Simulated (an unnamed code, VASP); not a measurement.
# One calculation of MgO, two programs

POSCAR

```
MgO
1.0
    3.7567823745      0.0000000000      0.0000000000
   -1.8783911873      3.2534689728      0.0000000000
    0.0000000000      0.0000000000      6.1173525397
Mg O
2 2
Direct
    0.3333333333      0.6666666667      0.9968935151
    0.6666666667      0.3333333333      0.4968935151
    0.3333333333      0.6666666667      0.3731064849
    0.6666666667      0.3333333333      0.8731064849
```

File INCAR.step1:

```
SYSTEM = MgO
PREC     = Accurate       ! precision mode
ENCUT    = 520            ! plane-wave cutoff, eV
ISMEAR   = 0              ! smearing method
SIGMA    = 0.1            ! smearing width, eV
LREAL    = .False.        ! projectors in reciprocal space
LASPH    = .True.         ! aspherical terms in the spheres
NELM     = 60             ! most SCF steps
NBANDS   = 16             ! bands
GGA      = PE             ! functional
ALGO     = Normal         ! electronic algorithm
EDIFF    = 1E-4           ! SCF threshold, eV
LWAVE    = .True.         ! write WAVECAR
LCHARG   = .False.        ! write CHGCAR
```

INCAR.step2

```
SYSTEM = MgO
PREC     = Accurate       ! precision mode
ENCUT    = 520            ! plane-wave cutoff, eV
EDIFF    = 1E-6           ! SCF threshold, eV
ISMEAR   = 0              ! smearing method
SIGMA    = 0.1            ! smearing width, eV
LREAL    = .False.        ! projectors in reciprocal space
LASPH    = .True.         ! aspherical terms in the spheres
NELM     = 60             ! most SCF steps
ALGO     = Normal         ! electronic algorithm
ISIF     = 2              ! what is computed and relaxed
LWAVE    = .False.        ! write WAVECAR
LCHARG   = .False.        ! write CHGCAR
METAGGA  = R2SCAN         ! meta-GGA
LMIXTAU  = .True.       
NBANDS   = 16             ! bands
ISTART   = 1
```

Contents of KPOINTS:

```
regular mesh
0
Gamma
  6 6 4
  0 0 0
```

Input for the unnamed code:

```yaml
crystal:
  lattice:
    - [3.7567823745, 0.0, 0.0]
    - [-1.8783911873, 3.2534689728, 0.0]
    - [0.0, 0.0, 6.1173525397]
  atoms:
    - { symbol: Mg, position: [0.3333333333, 0.6666666667, 0.9968935151] }
    - { symbol: Mg, position: [0.6666666667, 0.3333333333, 0.4968935151] }
    - { symbol: O, position: [0.3333333333, 0.6666666667, 0.3731064849] }
    - { symbol: O, position: [0.6666666667, 0.3333333333, 0.8731064849] }
basis:
  ecutwfc: 500
kpoints:
  mp_grid: { grid: [6, 6, 4] }
hamiltonian:
  xc: r2scan
scf:
  occupations: { method: gaussian, width: 0.1 }
output:
  forces: true
  stress: true
  eigenvalues: true
```

Alike in both runs: task single point; functional r2SCAN; k mesh 6 × 6 × 4; occupations gaussian, width 0.1 eV; no spin polarisation.

```csv
,VASP,unnamed code
version,VASP 6.6.1,unnamed code
potentials or method,"VASP PAW PBE potentials, release 64 (Mg, O)","scalar-relativistic, plane waves, PAW"
plane-wave cutoff (eV),520,500
valence electrons in the cell,16,32
```

|  | VASP | unnamed code | unnamed code less VASP |
| --- | --- | --- | --- |
| gap on the k mesh at the Fermi level (eV) | 2.20 | 2.22 | +0.017 |
| least direct gap on the mesh (eV) | 2.20 | 2.22 | +0.017 |
| pressure (GPa) | -23.4 | -23.0 | +0.40 |
| traceless stress, the component that is largest in VASP (GPa) | -0.95 | -0.95 | -0.002 |
| rms of the force components (eV/Å) | 0.049 | 0.050 | +0.0004 |

VASP's potentials were made for PBE, not for r2SCAN. Atom by atom the forces differ by 0.000 eV/Å (rms over components). VASP's potentials hold 16 valence electrons a cell and the unnamed code's 32, so a difference there can come from the potentials and not from the codes.

Cost of the runs:

- unnamed code: 7 s of wall time on 1 thread of an Arm Neoverse V2, started by `dft run input.yaml --threads 1 --pin off --max-ram 2560MiB --backend cpu --events-out ev --progress --plain --runs-dir out`.

Each time is that of a single run on a shared host, so it is rough. A time includes anything else that the run computed. The unnamed code was a development build. These times show the scale of the cost.
